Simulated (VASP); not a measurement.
Input of a VASP 6.6.1 run:

The input INCAR:

```
SYSTEM = CsI
PREC = Accurate
ENCUT = 520
EDIFF = 1E-7
ISMEAR = 0
SIGMA = 0.02
LREAL = .False.
LASPH = .True.
NELM = 60
ALGO = Normal
ISIF = 2
LWAVE = .False.
LCHARG = .True.
GGA = PE
LELF = .True.
LVHAR = .True.
NBANDS = 15
```

Contents of KPOINTS:

```
regular mesh
0
Gamma
  6 6 6
  0 0 0
```

Contents of POSCAR:

```
CsI
1.0
    4.8461363730      0.0185864690     -0.0429726470
    0.0185864690      4.6329171500     -0.0004110030
   -0.0429726470     -0.0004110030      4.6483982630
Cs I
1 1
Direct
   -0.0016948781     -0.0050561675     -0.0544835439
    0.5016948781      0.5050561675      0.5544835439
```

Potentials or basis: VASP PAW PBE potentials, release 64 (Cs_sv, I).

Command:

```sh
$ cat potpaw_PBE.64/Cs_sv/POTCAR potpaw_PBE.64/I/POTCAR > POTCAR
$ mpirun -np 1 vasp_std > vasp.out
```

Question: What does it give for the pressure?

Answer: 0.4 GPa.

Question: Estimate the largest force.

Answer: 0.247 eV/Å.

Question: What does it give for the band gap on the k mesh?

Answer: 3.57 eV (least direct gap 3.64 eV).

Stress tensor (GPa, compression positive):
```
 0.00 -0.04  0.10
-0.04  0.67  0.10
 0.10  0.10  0.40
```

Caveat: the cell differs from its parent crystal (atoms moved at random and the cell strained at random); spin-orbit coupling is left out, which moves the levels of the heavy elements. A k mesh can miss the band edges.

Run time: a run of the PBE single point behind this (2 atoms in its input) took 88 s (wall time) on one MPI rank of Intel Xeon Platinum 8259CL (Skylake/Cascade Lake). The host was shared with other jobs.
